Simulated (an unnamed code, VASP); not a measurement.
Tl2Sn2H5 in VASP and in the unnamed code

File INCAR:

```
PREC = Accurate ; ENCUT = 600
EDIFF = 1E-7 ; ISMEAR = 0
SIGMA = 0.1 ; LREAL = F
LASPH = T ; NELM = 60
ALGO = Fast ; ISIF = 3
LWAVE = F ; LCHARG = F
GGA = PE ; IBRION = 2
NSW = 90 ; EDIFFG = -0.04
```

Contents of KPOINTS:

```
regular mesh
0
Gamma
  4 4 4
```

POSCAR

```
Tl2Sn2H5
1.0
    4.4141697018      0.0000000000      0.0000000000
    0.0000000000      4.4141697018      0.0000000000
    0.0000000000      0.0000000000      7.4215374325
Tl Sn H
2 2 5
Direct
    0.0000000000      0.0000000000      0.0000000000
    0.0000000000      0.0000000000      0.5000000000
    0.5000000000      0.5000000000      0.2189885902
    0.5000000000      0.5000000000      0.7810114098
    0.5000000000      0.0000000000      0.2460176026
    0.5000000000      0.0000000000      0.7539823974
    0.5000000000      0.5000000000      0.5000000000
    0.0000000000      0.5000000000      0.2460176026
    0.0000000000      0.5000000000      0.7539823974
```

Input for the unnamed code:

```yaml
crystal:
  lattice:
    - [4.4141697018, 0.0, 0.0]
    - [0.0, 4.4141697018, 0.0]
    - [0.0, 0.0, 7.4215374325]
  atoms:
    - { symbol: Tl, position: [0.0, 0.0, 0.0] }
    - { symbol: Tl, position: [0.0, 0.0, 0.5] }
    - { symbol: Sn, position: [0.5, 0.5, 0.2189885902] }
    - { symbol: Sn, position: [0.5, 0.5, 0.7810114098] }
    - { symbol: H, position: [0.5, 0.0, 0.2460176026] }
    - { symbol: H, position: [0.5, 0.0, 0.7539823974] }
    - { symbol: H, position: [0.5, 0.5, 0.5] }
    - { symbol: H, position: [0.0, 0.5, 0.2460176026] }
    - { symbol: H, position: [0.0, 0.5, 0.7539823974] }
basis:
  ecutwfc: 420
kpoints:
  mp_grid: { grid: [4, 4, 4] }
hamiltonian:
  xc: pbe
scf:
  occupations: { method: gaussian, width: 0.1 }
  lower_state_search: "off"
output:
  forces: true
  stress: true
  eigenvalues: true
relax:
  adjacent_minimum: "off"
  f_tol: 0.04
  max_steps: 70
  cell: { stress_tol: 0.4 }
```

Change from the starting cell: species swapped into the K2Bi2O5 type (P4/mmm, No. 123).

Alike in both runs: task relaxation of cell and atoms; functional PBE; k mesh 4 × 4 × 4; occupations gaussian, width 0.1 eV; no spin polarisation.

|  | VASP | unnamed code |
| --- | --- | --- |
| version | VASP 6.6.1 | unnamed code |
| potentials or method | VASP PAW PBE potentials, release 64 (Tl_d, Sn_d, H) | scalar-relativistic, plane waves, PAW |
| plane-wave cutoff (eV) | 600 | 420 |
| valence electrons in the cell | 59 | 59 |

The unnamed code gave:

```
gap on the k mesh at the Fermi level, each at its own relaxed structure (eV)  : none
relaxed volume (Å³/atom)                                                      : 16.36
relaxed length of the cell vector where the two differ most in proportion (Å) : 7.305
```

Q: Which values does VASP return?

A: gap on the k mesh at the Fermi level, each at its own relaxed structure (eV): none; relaxed volume (Å³/atom): 16.34; relaxed length of the cell vector where the two differ most in proportion (Å): 7.302.

A gap of «none» marks a metal or a gap that the smearing closes.

Spin-orbit coupling is off throughout.

Run times:

|  | VASP | unnamed code |
| --- | --- | --- |
| wall time | not given | 34 s |
| run on | 1 core | 1 thread |
| processor | virtual AMD Turin | Arm Neoverse V1 |
| launch command | `mpirun -np 1 vasp_std > vasp.out` | `dft run input.yaml --threads 1 --pin off --max-ram 2560MiB --backend cpu --events-out ev --progress --plain --runs-dir out` |

Each time is that of a single run on a host shared with other jobs, which can slow it. The unnamed code's time covers its whole relaxation, of 5 steps. The unnamed code was a development build. These times show the scale of the cost.
